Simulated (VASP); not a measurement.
# Fe (P6_3/mmc) in VASP: notebook, part 2 of 2

VASP 6.6.1. Earlier steps stand in the parts before.

### Step 3. Relaxation of cell and atoms, r2SCAN

This run uses another cell than the first one, of 13.48 Å³/atom.

POSCAR

```
Fe
1.0
    3.5886383460      0.0000000000      0.0000000000
   -1.7943191730      3.1078519726      0.0000000000
    0.0000000000      0.0000000000      4.8359434021
Fe
4
Direct
    0.3333333333      0.6666666667      0.4620999176
    0.6666666667      0.3333333333      0.9620999176
    0.6666666667      0.3333333333      0.5379000824
    0.3333333333      0.6666666667      0.0379000824
```

INCAR.step1

```
SYSTEM = Fe
PREC = Accurate ; ENCUT = 600
ISMEAR = 0 ; SIGMA = 0.1
LREAL = .FALSE. ; LASPH = .TRUE.
NELM = 60 ; GGA = PE
ALGO = Normal ; EDIFF = 1E-4
LWAVE = .TRUE. ; LCHARG = .FALSE.
```

INCAR.step2

```
SYSTEM = Fe
PREC = Accurate ; ENCUT = 600
EDIFF = 1E-6 ; ISMEAR = 0
SIGMA = 0.1 ; LREAL = .FALSE.
LASPH = .TRUE. ; NELM = 60
ALGO = Normal ; ISIF = 3
LWAVE = .FALSE. ; LCHARG = .FALSE.
METAGGA = R2SCAN ; LMIXTAU = .TRUE.
IBRION = 2 ; NSW = 100
EDIFFG = -0.01 ; ISTART = 1
```

KPOINTS

```
regular mesh
0
G
  15 15 10
  0 0 0
```

Potentials or basis: VASP PAW PBE potentials, release 64 (Fe).

Command:

```console
$ cat potpaw_PBE.64/Fe/POTCAR > POTCAR
$ cp INCAR.step1 INCAR
$ mpirun -np 1 vasp_std > vasp.out
$ cp INCAR.step2 INCAR
$ mpirun -np 1 vasp_std > vasp.out
```

OUTCAR:

```text
SYSTEM = Fe
   PREC = Accurate
   ENCUT = 600
   EDIFF = 1E-6
   ISMEAR = 0
   LREAL = .FALSE.
   LASPH = .TRUE.
   NELM = 60
   ISIF = 3
   METAGGA = R2SCAN
   IBRION = 2
   NSW = 100
   EDIFFG = -0.01
   ISTART = 1

 ion  position               nearest neighbor table
   1  0.333  0.667  0.462-   4 2.05   3 2.10   3 2.10   3 2.10   4 2.78
   2  0.667  0.333  0.962-   3 2.05   4 2.10   4 2.10   4 2.10   3 2.78
   3  0.667  0.333  0.538-   2 2.05   1 2.10   1 2.10   1 2.10   2 2.78
   4  0.333  0.667  0.038-   1 2.05   2 2.10   2 2.10   2 2.10   1 2.78

  LATTYP: Found a hexagonal cell.
 ALAT       =     3.5886383460
 C/A-ratio  =     1.3475705646

  Lattice vectors:

 A1 = (   3.5886383460,   0.0000000000,   0.0000000000)
 A2 = (  -1.7943191730,   3.1078519726,   0.0000000000)
 A3 = (   0.0000000000,   0.0000000000,   4.8359434021)

Analysis of symmetry for initial positions (statically):
=====================================================================
 Subroutine PRICEL returns:
 Original cell was already a primitive cell.

[... 181 lines left out ...]
  FORCE on cell =-STRESS in cart. coord.  units (eV):
  Direction    XX          YY          ZZ          XY          YZ          ZX
  --------------------------------------------------------------------------------------
  -------------------------------------------------------------------------------------
  Total       -0.2248564     -0.2248564     -0.2682878     -0.0000000      0.0000000      0.0000000
  in kB       -6.6795104     -6.6795104     -7.9696696     -0.0000000      0.0000000      0.0000000
  external PRESSURE =      -7.1095635 kB  Pullay stress =       0.0000000 kB
[... 139 lines left out ...]
--------------------------------------- Ionic step        5  -------------------------------------------

 number of electron      31.9999978 magnetization

 Free energy of the ion-electron system (eV)
  ---------------------------------------------------
  ext. energy  EPLUGINS =         0.00000000
  ---------------------------------------------------
  free energy    TOTEN  =       -50.36143940 eV

  energy without entropy =      -50.33483464  energy(sigma->0) =      -50.34813702

 E-fermi :   4.2763     XC(G=0): -12.7614

 val. band max:        4.2748428554   @ k =   0.4667   0.0667   0.1000
 cond. band min:       4.2841447892   @ k =   0.3333  -0.0000   0.1000
 fundamental gap:      0.0093019339
 Fermi energy:         4.2762528680

 k-point     1 :       0.0000    0.0000    0.0000
  band No.  band energies     occupation
      1      -3.2655      2.00000
      2       0.4536      2.00000
      3       0.4738      2.00000
      4       0.4738      2.00000
      5       0.9291      2.00000
      6       1.4339      2.00000
[... 541 lines left out ...]
     19       5.5995      0.00000
     20       5.8828      0.00000

 [... further k-points ...]

------------------------ aborting loop because EDIFF is reached ----------------------------------------

  FORCE on cell =-STRESS in cart. coord.  units (eV):
  Direction    XX          YY          ZZ          XY          YZ          ZX
  --------------------------------------------------------------------------------------
  -------------------------------------------------------------------------------------
  Total        0.0069633      0.0069633     -0.0238314      0.0000000     -0.0000000      0.0000000
  in kB        0.2077525      0.2077525     -0.7110191      0.0000000     -0.0000000      0.0000000
  external PRESSURE =      -0.0985047 kB  Pullay stress =       0.0000000 kB
[... 19 lines left out ...]
  FREE ENERGIE OF THE ION-ELECTRON SYSTEM (eV)
  ---------------------------------------------------
  free  energy   TOTEN  =       -50.3614394006 eV

  energy  without entropy=      -50.3348346395  energy(sigma->0) =      -50.34813702

 reached required accuracy - stopping structural energy minimisation
```

OUTCAR.step1:

```text
SYSTEM = Fe
   PREC = Accurate
   ENCUT = 600
   ISMEAR = 0
   LREAL = .FALSE.
   LASPH = .TRUE.
   NELM = 60
[... 783 lines left out ...]
      1.79432      1.03595      4.65266        -0.000000      0.000000      0.221751
      1.79432      1.03595      2.60125        -0.000000      0.000000     -0.221751
     -0.00000      2.07190      0.18328         0.000000     -0.000000     -0.221751
 -----------------------------------------------------------------------------------
    total drift:                               -0.000000     -0.000000     -0.000000

  FREE ENERGIE OF THE ION-ELECTRON SYSTEM (eV)
  ---------------------------------------------------
  free  energy   TOTEN  =       -28.2381727538 eV

  energy  without entropy=      -28.2106481409  energy(sigma->0) =      -28.22441045
```

OSZICAR.step1:

```text
N       E                     dE             d eps       ncg     rms          rms(c)
DAV:   1     0.246979303622E+03    0.24698E+03   -0.15642E+04  6480   0.222E+03
DAV:   2    -0.599330311659E+01   -0.25297E+03   -0.24294E+03  6504   0.407E+02
DAV:   3    -0.302024268931E+02   -0.24209E+02   -0.22167E+02 10432   0.138E+02
DAV:   4    -0.315917629165E+02   -0.13893E+01   -0.13156E+01  9416   0.382E+01
DAV:   5    -0.316310250320E+02   -0.39262E-01   -0.38341E-01  9212   0.493E+00    0.180E+01
DAV:   6    -0.287663046358E+02    0.28647E+01   -0.38918E+01  9148   0.902E+01    0.387E+00
DAV:   7    -0.282774888492E+02    0.48882E+00   -0.35660E+00  8288   0.281E+01    0.175E+00
DAV:   8    -0.282472565329E+02    0.30232E-01   -0.91737E-02  8828   0.337E+00    0.957E-01
DAV:   9    -0.282384871061E+02    0.87694E-02   -0.43427E-02  9284   0.270E+00    0.153E-01
DAV:  10    -0.282382287764E+02    0.25833E-03   -0.52372E-03  8868   0.103E+00    0.528E-02
DAV:  11    -0.282381727538E+02    0.56023E-04   -0.44478E-04  7332   0.311E-01
   1 F= -.28238173E+02 E0= -.28224410E+02  d E =-.275246E-01
```

It took 36 min on 1 thread of Oxide Virtual Turin-like, shared host; peak memory 0.29 GiB.

Results:

```yaml
Free_energy: -50.3614 eV
Relaxed_volume: 13.43 Å³/atom
Relaxed_cell: a = 3.584 Å, b = 3.584 Å, c = 4.827 Å, α = 90.00°, β = 90.00°, γ = 120.00°
Space_group_after_relaxing_to_0.1_Å: P6_3/mmc (No. 194)
Energy_gained_by_relaxing: 0.1 meV/atom
Ionic_steps: 5
Pressure_after_relaxing: 0.0 GPa
Largest_force_after_relaxing: 0.009 eV/Å
Band_gap_on_the_k_mesh: zero (bands 16 and 17 overlap by 1.57 eV)
```

Forces in eV/Å, atoms in the order of the input:
```
Fe   0.000  0.000  0.009
Fe   0.000  0.000  0.009
Fe   0.000  0.000 -0.009
Fe   0.000  0.000 -0.009
```

The path:
```
step  energy change (eV)  largest force (eV/Å)  pressure (GPa)  volume (Å³)
   1              0.0000                0.0005           -0.71        53.94
   2              0.0001                0.0388            0.83        53.47
   3             -0.0005                0.0188            0.02        53.71
   4             -0.0005                0.0185           -0.03        53.71
   5             -0.0006                0.0089           -0.01        53.70
```

Final structure:
```
Fe
1.0
     3.58399    0.00000    0.00000
    -1.79199    3.10382    0.00000
     0.00000    0.00000    4.82742
Fe
4
Direct
  0.33333 0.66667 0.46227
  0.66667 0.33333 0.96227
  0.66667 0.33333 0.53773
  0.33333 0.66667 0.03773
```

Levels at points of the mesh, in eV from the Fermi level:
| k point | band 13 | band 14 | band 15 | band 16 | band 17 | band 18 | band 19 | band 20 |
| --- | --- | --- | --- | --- | --- | --- | --- | --- |
| (0.00, 0.00, 0.00) | -1.74 | -1.74 | -0.74 | -0.73 | -0.73 | 0.18 | 0.18 | 1.11 |
| (0.00, 0.00, 0.50) | -1.28 | -1.28 | -1.28 | -1.28 | -0.63 | -0.63 | 0.68 | 0.68 |

Caveat: the PAW data sets were made with another functional, which shifts forces and pressure a little; the run has no spin polarisation. Spin polarisation is off, so any magnetic state and its effect on volume and gap are missing.
